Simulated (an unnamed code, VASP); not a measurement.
## CdSnO2 in VASP and in the unnamed code

```
Cd Sn O
1.0
     0.00000    4.02190    0.00000
     0.00000    0.00000    4.70985
     8.04380    0.00000    0.00000
Cd Sn O
2 2 4
Cartesian
  4.0219 0.0000 0.4678
  0.0000 0.0000 0.4678
  2.0110 2.0110 3.2335
  6.0329 2.0110 3.2335
  2.0110 0.0000 4.2270
  6.0329 0.0000 4.2270
  0.0000 2.0110 4.2270
  4.0219 2.0110 4.2270
```

Alike in both runs: task single point; functional PBE; k mesh 4 × 4 × 2; occupations gaussian, width 0.1 eV; no spin polarisation.

```csv
,VASP,unnamed code
version,VASP 6.6.1,unnamed code
potentials or method,"VASP PAW PBE potentials, release 64 (Cd, Sn_d, O), cutoff 520 eV","scalar-relativistic, plane waves, PAW"
valence electrons in the cell,76,92
```

The unnamed code gave:

| Property | Result |
| --- | --- |
| gap on the k mesh at the Fermi level (eV) | 0.86 |
| least direct gap on the mesh (eV) | 0.91 |
| pressure (GPa) | 0.1 |
| traceless stress, the component that is largest in VASP (GPa) | -0.03 |
| rms of the force components (eV/Å) | 0.010 |

**Question.** Which values does VASP return?

**Answer.** gap on the k mesh at the Fermi level (eV): 0.84; least direct gap on the mesh (eV): 0.88; pressure (GPa): 0.8; traceless stress, the component that is largest in VASP (GPa): -0.36; rms of the force components (eV/Å): 0.045.

Atom by atom the forces differ by 0.050 eV/Å (rms over components). VASP's potentials hold 76 valence electrons a cell and the unnamed code's 92, so a difference there can come from the potentials and not from the codes.

How long it took:

|  | VASP | unnamed code |
| --- | --- | --- |
| wall time | not given | 12 s |
| run on | 1 core | 1 thread |
| processor | AMD EPYC 9R14 (Zen 4) | Intel Xeon Platinum 8259CL (Skylake/Cascade Lake) |
| launch command | `mpirun -np 1 vasp_std > vasp.out` | `dft run input.yaml --threads 1 --pin off --max-ram 2560MiB --backend cpu --events-out ev --progress --plain --runs-dir out` |

Each run was timed once on a shared host, so it is rough. A run may also have computed things that aren't shown. The unnamed code was a development build. These times show the scale of the cost.
